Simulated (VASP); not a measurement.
# CuI (F-43m) in VASP: a series of runs

CuI is run at these levels: PBE; tasks: single point.

Program: VASP 6.6.1. These are calculated values, not measurements. Logs are shortened: lines on timing, memory, paths and dates and some standing lists are left out, and cuts for length are marked.

**1. The cell of the first run**

It takes space group F-43m (No. 216, cubic). The conventional cell has a = 6.063 Å, b = 6.063 Å, c = 6.063 Å, α = 90.00°, β = 90.00°, γ = 90.00°. Within 3.5 Å of Cu (site symmetry -43m) lie 4 I at 2.63 Å. Within 3.5 Å of I (site symmetry -43m) lie 4 Cu at 2.63 Å.

**2. Single point, PBE**

INCAR

```
PREC = Accurate ; ENCUT = 600
EDIFF = 1E-6 ; ISMEAR = 0
SIGMA = 0.02 ; LREAL = False
LASPH = True ; NELM = 120
ALGO = Normal ; ISIF = 2
LWAVE = False ; LCHARG = False
GGA = PE ; NBANDS = 16
GGA_COMPAT = False
```

KPOINTS

```
Automatic mesh
0
Gamma
  10 10 10
```

POSCAR

```
CuI
1.0
    0.0000000000      3.0315000000      3.0315000000
    3.0315000000      0.0000000000      3.0315000000
    3.0315000000      3.0315000000      0.0000000000
Cu I
1 1
Direct
    0.2500000000      0.2500000000      0.2500000000
    0.0000000000      0.0000000000      0.0000000000
```

Potentials or basis: VASP PAW PBE potentials, release 64 (Cu, I).

Launch:

```bash
> cat potpaw_PBE.64/Cu/POTCAR potpaw_PBE.64/I/POTCAR > POTCAR
> mpirun -np 1 vasp_std > vasp.out
```

OUTCAR:

```text
PREC = Accurate
   ENCUT = 600
   EDIFF = 1E-6
   ISMEAR = 0
   LREAL = False
   LASPH = True
   NELM = 120
   ISIF = 2
   GGA = PE

 ion  position               nearest neighbor table
   1  0.250  0.250  0.250-   2 2.63   2 2.63   2 2.63   2 2.63
   2  0.000  0.000  0.000-   1 2.63   1 2.63   1 2.63   1 2.63

  LATTYP: Found a face centered cubic cell.
 ALAT       =     6.0630000000

  Lattice vectors:

 A1 = (   0.0000000000,   3.0315000000,   3.0315000000)
 A2 = (   3.0315000000,   0.0000000000,   3.0315000000)
 A3 = (   3.0315000000,   3.0315000000,   0.0000000000)

Analysis of symmetry for initial positions (statically):
=====================================================================
 Subroutine PRICEL returns:
 Original cell was already a primitive cell.

 Routine SETGRP: Setting up the symmetry group for a
 face centered cubic supercell.

 Subroutine GETGRP returns: Found 24 space group operations
 (whereof 24 operations were pure point group operations)
 out of a pool of 48 trial point group operations.

The static configuration has the point symmetry T_d .

Analysis of symmetry for dynamics (positions and initial velocities):
=====================================================================
 Subroutine PRICEL returns:
 Original cell was already a primitive cell.

 Routine SETGRP: Setting up the symmetry group for a
 face centered cubic supercell.

 Subroutine GETGRP returns: Found 24 space group operations
 (whereof 24 operations were pure point group operations)
 out of a pool of 48 trial point group operations.

The dynamic configuration has the point symmetry T_d .

 Subroutine INISYM returns: Found 24 space group operations
 (whereof 24 operations are pure point group operations),
 and found     1 'primitive' translations

----------------------------------------------------------------------------------------

                                     Primitive cell

  volume of cell :      55.7189

  direct lattice vectors                    reciprocal lattice vectors
     0.000000000  3.031500000  3.031500000    -0.164934851  0.164934851  0.164934851
     3.031500000  0.000000000  3.031500000     0.164934851 -0.164934851  0.164934851
     3.031500000  3.031500000  0.000000000     0.164934851  0.164934851 -0.164934851

  length of vectors
     4.287188414  4.287188414  4.287188414     0.285675541  0.285675541  0.285675541

  position of ions in fractional coordinates (direct lattice)
     0.250000000  0.250000000  0.250000000
     0.000000000  0.000000000  0.000000000

  ion indices of the primitive-cell ions
   primitive index   ion index
                 1           1
                 2           2

----------------------------------------------------------------------------------------

 KPOINTS: Automatic mesh

Automatic generation of k-mesh.
 Grid dimensions read from file:
 generate k-points for:   10   10   10

 Generating k-lattice:

  Cartesian coordinates                     Fractional coordinates (reciprocal lattice)
    -0.016493485  0.016493485  0.016493485     0.100000000  0.000000000  0.000000000
     0.016493485 -0.016493485  0.016493485     0.000000000  0.100000000  0.000000000
     0.016493485  0.016493485 -0.016493485     0.000000000  0.000000000  0.100000000

  Length of vectors
     0.028567554  0.028567554  0.028567554

  Shift w.r.t. Gamma in fractional coordinates (k-lattice)
     0.000000000  0.000000000  0.000000000

 Subroutine IBZKPT returns following result:
 ===========================================

 Found     47 irreducible k-points:

 Following reciprocal coordinates:
            Coordinates               Weight
  0.000000  0.000000  0.000000      1.000000
  0.100000  0.000000  0.000000      8.000000
  0.200000  0.000000  0.000000      8.000000
  0.300000  0.000000  0.000000      8.000000
  0.400000  0.000000  0.000000      8.000000
  0.500000  0.000000  0.000000      4.000000
[... 16 lines left out ...]
  0.300000  0.300000  0.000000      6.000000
  0.400000  0.300000  0.000000     24.000000
 [... further k-points ...]
   k-points           NKPTS =     47   k-points in BZ     NKDIM =     47   number of bands    NBANDS=     16
   number of dos      NEDOS =    301   number of ions     NIONS =      2
   total plane-waves  NPLWV =  46656
   dimension x,y,z NGX =    36 NGY =   36 NGZ =   36
   dimension x,y,z NGXF=    72 NGYF=   72 NGZF=   72
   ions per type =               1   1
   NGX,Y,Z   is equivalent  to a cutoff of  13.96, 13.96, 13.96 a.u.
   NGXF,Y,Z  is equivalent  to a cutoff of  27.92, 27.92, 27.92 a.u.
 SYSTEM =  unknown system
   PREC   = accura    normal or accurate (medium, high low for compatibility)
   ISTART =      0    job   : 0-new  1-cont  2-samecut
   ICHARG =      2    charge: 1-file 2-atom 10-const
   ISPIN  =      1    spin polarized calculation?
   LNONCOLLINEAR =      F non collinear calculations
   LSORBIT =      F    spin-orbit coupling
   LASPH  =      T    aspherical Exc in radial PAW
   ENCUT  =  600.0 eV  44.10 Ry    6.64 a.u.   8.56  8.56  8.56*2*pi/ulx,y,z
   NELM   =    120;   NELMIN=  2; NELMDL= -5     # of ELM steps
   EDIFF  = 0.1E-05   stopping-criterion for ELM
   LREAL  =      F    real-space projection
[... 7 lines left out ...]
   TEBEG  =    0.0;   TEEND  =   0.0 temperature during run
   PSTRESS=    0.0 pullay stress
   NELECT =      18.0000    total number of electrons
   NUPDOWN=      -1.0000    fix difference up-down
   EMIN   =  10.00;   EMAX   =-10.00  energy-range for DOS
   EFERMI =   0.00;   METHOD = LEGACY
   ISMEAR =     0;   SIGMA  =   0.02  broadening in eV -4-tet -1-fermi 0-gaus
   EFERMI_NEDOS =   21; number of points for ismear=-14 and -15
   IALGO  =     38    algorithm
   IMIX   =      4    mixing-type and parameters
     AMIX     =   0.40;   BMIX     =  1.00
     AMIX_MAG =   1.60;   BMIX_MAG =  1.00
  volume/ion in A,a.u.               =      27.86       188.00
  Fermi-wavevector in a.u.,A,eV,Ry     =   1.123306  2.122741 17.168055  1.261816
  Thomas-Fermi vector in A             =   2.259971
   LORBIT       =      0    0 simple, 1 ext, 2 COOP (PROOUT), +10 PAW based schemes
   GGA     = PE    functional components
   LHFCALC =     F    Hartree Fock is set to
   AEXX    =    0.0000 exact exchange contribution
   IVDW    =     0    specifies the selected vdW correction
   LEPSILON=     F    determine dielectric tensor
   LRPA    =     F    only Hartree local field effects (RPA)
 non-spin polarized calculation
 Gauss-broadening in eV      SIGMA  =   0.02
  energy-cutoff  :      600.00
  volume of cell :       55.72
 maximum number of plane-waves:      1876
 NGX is ok and might be reduce to    36

 number of electron      18.0000006 magnetization

 Free energy of the ion-electron system (eV)
  ---------------------------------------------------
  ext. energy  EPLUGINS =         0.00000000
  ---------------------------------------------------
  free energy    TOTEN  =        -5.56219982 eV

  energy without entropy =       -5.56219982  energy(sigma->0) =       -5.56219982

 E-fermi :   4.5284     XC(G=0):  -8.9372

 val. band max:        4.4299278575   @ k =   0.0000   0.0000   0.0000
 cond. band min:       5.5734786090   @ k =   0.0000   0.0000   0.0000
 fundamental gap:      1.1435507515
 Fermi energy:         4.5283703680

 k-point     1 :       0.0000    0.0000    0.0000
  band No.  band energies     occupation
      1      -9.5802      2.00000
      2       0.7915      2.00000
      3       0.7915      2.00000
      4       0.7915      2.00000
      5       2.5794      2.00000
      6       2.5794      2.00000
[... 8 lines left out ...]
     15      14.0073      0.00000
     16      14.0073      0.00000

 k-point     2 :       0.1000    0.0000    0.0000
  band No.  band energies     occupation
      1      -9.5333      2.00000
      2       0.5986      2.00000
      3       0.7953      2.00000
      4       0.7953      2.00000
      5       2.5751      2.00000
      6       2.5751      2.00000
[... 8 lines left out ...]
     15      13.4977      0.00000
     16      13.4977      0.00000

 k-point     3 :       0.2000    0.0000    0.0000
  band No.  band energies     occupation
      1      -9.4055      2.00000
      2       0.0986      2.00000
      3       0.8037      2.00000
      4       0.8037      2.00000
      5       2.5693      2.00000
      6       2.5693      2.00000
[... 8 lines left out ...]
     15      13.1021      0.00000
     16      13.5429      0.00000

 k-point     4 :       0.3000    0.0000    0.0000
  band No.  band energies     occupation
      1      -9.2361      2.00000
      2      -0.5020      2.00000
      3       0.8109      2.00000
      4       0.8109      2.00000
      5       2.5756      2.00000
      6       2.5756      2.00000
[... 8 lines left out ...]
     15      13.3928      0.00000
     16      13.3928      0.00000

 k-point     5 :       0.4000    0.0000    0.0000
  band No.  band energies     occupation
      1      -9.0882      2.00000
      2      -0.9736      2.00000
      3       0.8138      2.00000
      4       0.8138      2.00000
      5       2.5952      2.00000
      6       2.5952      2.00000
[... 8 lines left out ...]
     15      14.3483      0.00000
     16      14.3483      0.00000

 k-point     6 :       0.5000    0.0000    0.0000
  band No.  band energies     occupation
      1      -9.0287      2.00000
      2      -1.1511      2.00000
      3       0.8142      2.00000
      4       0.8142      2.00000
      5       2.6072      2.00000
      6       2.6072      2.00000
[... 8 lines left out ...]
     15      15.3003      0.00000
     16      15.3003      0.00000
[... 267 lines left out ...]
 k-point    21 :      -0.3000    0.2000    0.0000
  band No.  band energies     occupation
      1      -9.0379      2.00000
      2      -0.7000      2.00000
      3       0.3051      2.00000
      4       0.8283      2.00000
      5       2.5458      2.00000
      6       2.5807      2.00000
[... 8 lines left out ...]
     15      14.5312      0.00000
     16      15.8211      0.00000

 k-point    22 :      -0.2000    0.2000    0.0000
  band No.  band energies     occupation
      1      -9.1780      2.00000
      2      -0.4157      2.00000
      3       0.4859      2.00000
      4       0.8392      2.00000
      5       2.5326      2.00000
      6       2.6053      2.00000
[... 8 lines left out ...]
     15      14.6212      0.00000
     16      15.5013      0.00000

 k-point    23 :       0.3000    0.3000    0.0000
  band No.  band energies     occupation
      1      -9.1203      2.00000
      2      -0.5401      2.00000
      3       0.7189      2.00000
      4       0.7189      2.00000
      5       2.4640      2.00000
      6       2.6362      2.00000
[... 8 lines left out ...]
     15      14.8632      0.00000
     16      17.0265      0.00000

 k-point    24 :       0.4000    0.3000    0.0000
  band No.  band energies     occupation
      1      -9.0028      2.00000
      2      -0.7802      2.00000
      3       0.6134      2.00000
      4       0.7134      2.00000
      5       2.4739      2.00000
      6       2.6439      2.00000
[... 8 lines left out ...]
     15      15.3508      0.00000
     16      17.0710      0.00000

 [... further k-points ...]
[... 5 lines left out ...]
  --------------------------------------------------------------------------------------
  -------------------------------------------------------------------------------------
  Total        0.1104715      0.1104715      0.1104715      0.0000000      0.0000000      0.0000000
  in kB        3.1765687      3.1765687      3.1765687      0.0000000      0.0000000      0.0000000
  external PRESSURE =       3.1765687 kB  Pullay stress =       0.0000000 kB

 VOLUME and BASIS-vectors are now :
 -----------------------------------------------------------------------------
  energy-cutoff  :      600.00
  volume of cell :       55.72
      direct lattice vectors                 reciprocal lattice vectors
     0.000000000  3.031500000  3.031500000    -0.164934851  0.164934851  0.164934851
     3.031500000  0.000000000  3.031500000     0.164934851 -0.164934851  0.164934851
     3.031500000  3.031500000  0.000000000     0.164934851  0.164934851 -0.164934851

 POSITION                                       TOTAL-FORCE (eV/Angst)
 -----------------------------------------------------------------------------------
      1.51575      1.51575      1.51575         0.000000      0.000000      0.000000
      0.00000      0.00000      0.00000        -0.000000     -0.000000     -0.000000
 -----------------------------------------------------------------------------------
    total drift:                                0.000000      0.000000      0.000000

  FREE ENERGIE OF THE ION-ELECTRON SYSTEM (eV)
  ---------------------------------------------------
  free  energy   TOTEN  =        -5.5621998248 eV

  energy  without entropy=       -5.5621998248  energy(sigma->0) =       -5.56219982
```

It took 46 s on 1 thread of Intel Xeon 8481C, shared host; peak memory 0.23 GiB.

Results:

```
Free energy            : -5.5622 eV
Pressure               : 0.3 GPa
Band gap on the k mesh : 1.14 eV
```

Levels at points of the mesh, in eV from the valence-band top:
| k point | band 5 | band 6 | band 7 | band 8 | band 9 | band 10 | band 11 | band 12 | band 13 | band 14 |
| --- | --- | --- | --- | --- | --- | --- | --- | --- | --- | --- |
| (0.00, 0.00, 0.00) | -1.85 | -1.85 | 0.00 | 0.00 | 0.00 | 1.14 | 4.87 | 4.87 | 4.87 | 8.18 |
| (0.50, 0.00, 0.00) | -1.82 | -1.82 | -1.78 | -0.71 | -0.71 | 2.16 | 5.41 | 5.41 | 7.40 | 9.12 |
| (0.50, 0.50, 0.00) | -1.88 | -1.79 | -1.76 | -1.50 | -1.50 | 2.72 | 2.91 | 9.19 | 9.76 | 9.76 |

Caveat: spin-orbit coupling is left out, which moves the levels of the heavy elements. As with any semilocal functional, this PBE gap is likely too small.

**3. Single point, PBE**

INCAR

```
SYSTEM = CuI
PREC     = Accurate       ! precision mode
ENCUT    = 600            ! plane-wave cutoff, eV
EDIFF    = 1E-6           ! SCF threshold, eV
ISMEAR   = 0              ! smearing method
SIGMA    = 0.02           ! smearing width, eV
LREAL    = .FALSE.        ! projectors in reciprocal space
LASPH    = .TRUE.         ! aspherical terms in the spheres
NELM     = 120            ! most SCF steps
ALGO     = Normal         ! electronic algorithm
ISIF     = 2              ! what is computed and relaxed
LWAVE    = .FALSE.        ! write WAVECAR
LCHARG   = .FALSE.        ! write CHGCAR
GGA      = PE             ! functional
NBANDS   = 16             ! bands
GGA_COMPAT= .FALSE.
```

KPOINTS

```
regular mesh
0
G
  6 6 6
  0 0 0
```

POSCAR is that of step 2.

Potentials or basis: VASP PAW PBE potentials, release 64 (Cu, I).

Launch:

```bash
> cat potpaw_PBE.64/Cu/POTCAR potpaw_PBE.64/I/POTCAR > POTCAR
> mpirun -np 1 vasp_std > vasp.out
```

It took 22 s on 1 thread of Intel Xeon 8481C, shared host; peak memory 0.21 GiB.

The run converged. Its results:

- Free energy: -5.5597 eV
- Pressure: 0.4 GPa
- Band gap on the k mesh: 1.14 eV

Levels at points of the mesh, in eV from the valence-band top:
| k point | band 7 | band 8 | band 9 | band 10 | band 11 | band 12 |
| --- | --- | --- | --- | --- | --- | --- |
| (0.00, 0.00, 0.00) | 0.00 | 0.00 | 0.00 | 1.14 | 4.87 | 4.87 |
| (0.50, 0.00, 0.00) | -1.78 | -0.71 | -0.71 | 2.16 | 5.41 | 5.41 |
| (0.50, 0.50, 0.00) | -1.76 | -1.50 | -1.50 | 2.72 | 2.91 | 9.19 |

Caveat: spin-orbit coupling is left out, which moves the levels of the heavy elements. A hybrid or GW would open this gap; PBE tends to underestimate it.

**4. Single point, PBE**

INCAR

```
  PREC = Accurate
  ENCUT = 600
  EDIFF = 1E-6
  ISMEAR = 0
  SIGMA = 0.02
  LREAL = F
  LASPH = T
  NELM = 120
  ALGO = Normal
  ISIF = 2
  LWAVE = F
  LCHARG = T
  GGA = PE
  LELF = T
  LVHAR = T
  NBANDS = 16
  GGA_COMPAT = F
```

KPOINTS

```
Automatic mesh
0
Gamma
  12 12 12
```

POSCAR is that of step 3.

Launch:

```bash
> cat potpaw_PBE.64/Cu/POTCAR potpaw_PBE.64/I/POTCAR > POTCAR
> mpirun -np 1 vasp_std > vasp.out
```

Run time: 1.7 min. Hardware: 1 thread of Intel Xeon 8481C, shared host; peak memory 0.26 GiB.

Results (log left out):

* Free energy: -5.5622 eV
* Pressure: 0.3 GPa
* Band gap on the k mesh: 1.14 eV

Levels at points of the mesh, in eV from the valence-band top:
| k point | band 7 | band 8 | band 9 | band 10 | band 11 | band 12 |
| --- | --- | --- | --- | --- | --- | --- |
| (0.00, 0.00, 0.00) | 0.00 | 0.00 | 0.00 | 1.14 | 4.87 | 4.87 |
| (0.50, 0.00, 0.00) | -1.78 | -0.71 | -0.71 | 2.16 | 5.41 | 5.41 |
| (0.50, 0.50, 0.00) | -1.76 | -1.50 | -1.50 | 2.72 | 2.91 | 9.19 |

Caveat: spin-orbit coupling is left out, which moves the levels of the heavy elements. A k mesh can miss the band edges.

**5. Summary**

```csv
k mesh,gap on the mesh (eV),pressure (GPa)
10 × 10 × 10,1.14,0.3
6 × 6 × 6,1.14,0.4
12 × 12 × 12,1.14,0.3
```

Alike in all rows: task single point; level PBE; potentials or basis VASP PAW PBE potentials, release 64 (Cu, I); no spin polarisation; cell as given; cutoff (eV) 600; smearing gaussian 0.02 eV.

Caveats: spin-orbit coupling is left out, which moves the levels of the heavy elements.

Total energies depend on the potentials used, so only differences within one code and one set of settings carry meaning.
